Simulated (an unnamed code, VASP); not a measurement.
# Cu: VASP beside the unnamed code

Contents of INCAR:

```
PREC = Accurate
ENCUT = 820
EDIFF = 1E-7
ISMEAR = -1
SIGMA = 0.1
LREAL = False
LASPH = True
NELM = 120
ALGO = Normal
ISIF = 3
LWAVE = False
LCHARG = False
GGA = CA
IBRION = 2
NSW = 80
EDIFFG = -0.01
GGA_COMPAT = False
NELMIN = 4
```

Contents of KPOINTS:

```
regular mesh
0
Gamma
  6 6 6
```

The input POSCAR:

```
Cu
1.0
    4.5545641985      0.0000000000      0.0000000000
    0.0000000000      4.5545641985      0.0000000000
    0.0000000000      0.0000000000      4.5545641985
Cu
8
Direct
    0.0000000000      0.0000000000      0.0000000000
    0.5000000000      0.5000000000      0.5000000000
    0.2500000000      0.0000000000      0.5000000000
    0.7500000000      0.0000000000      0.5000000000
    0.5000000000      0.2500000000      0.0000000000
    0.5000000000      0.7500000000      0.0000000000
    0.0000000000      0.5000000000      0.2500000000
    0.0000000000      0.5000000000      0.7500000000
```

Input for the unnamed code:

```yaml
crystal:
  lattice:
    - [4.5545641985, 0.0, 0.0]
    - [0.0, 4.5545641985, 0.0]
    - [0.0, 0.0, 4.5545641985]
  atoms:
    - { symbol: Cu, position: [0.0, 0.0, 0.0] }
    - { symbol: Cu, position: [0.5, 0.5, 0.5] }
    - { symbol: Cu, position: [0.25, 0.0, 0.5] }
    - { symbol: Cu, position: [0.75, 0.0, 0.5] }
    - { symbol: Cu, position: [0.5, 0.25, 0.0] }
    - { symbol: Cu, position: [0.5, 0.75, 0.0] }
    - { symbol: Cu, position: [0.0, 0.5, 0.25] }
    - { symbol: Cu, position: [0.0, 0.5, 0.75] }
hamiltonian:
  xc: lda
  pseudopotentials:
    kind: paw
    paw:
      Cu: "pseudopotentials/Cu.paw"
basis:
  ecutwfc: 420
  fft_grid_basis: typed
kpoints:
  mp_grid: { grid: [6, 6, 6], shift: [0, 0, 0] }
magnetization:
  spin_polarized: false
scf:
  occupations: { method: fermi_dirac, width: 0.1 }
relax:
  max_steps: 60
  f_tol: 0.01
  cell: {}
```

Alike in both runs: task relaxation of cell and atoms; functional LDA; k mesh 6 × 6 × 6; occupations fermi-dirac, width 0.1 eV; no spin polarisation.

```csv
,VASP,unnamed code
version,VASP 6.6.1,unnamed code
potentials or method,"VASP PAW LDA potentials, release 64 (Cu_sv_GW)","plane waves (420 eV) with PAW, scalar-relativistic"
plane-wave cutoff (eV),820,420
valence electrons in the cell,152,152
```

The unnamed code gave:

* relaxed volume (Å³/atom): 11.17
* relaxed length of the cell vector where the two differ most in proportion (Å): 4.471

Estimate VASP's values.

relaxed volume (Å³/atom): 11.16; relaxed length of the cell vector where the two differ most in proportion (Å): 4.469.

The unnamed code warns that its potentials were made for another functional, while VASP's fit it. LDA's correlation is that of Perdew and Zunger in VASP and of Perdew and Wang (1992) in the unnamed code.
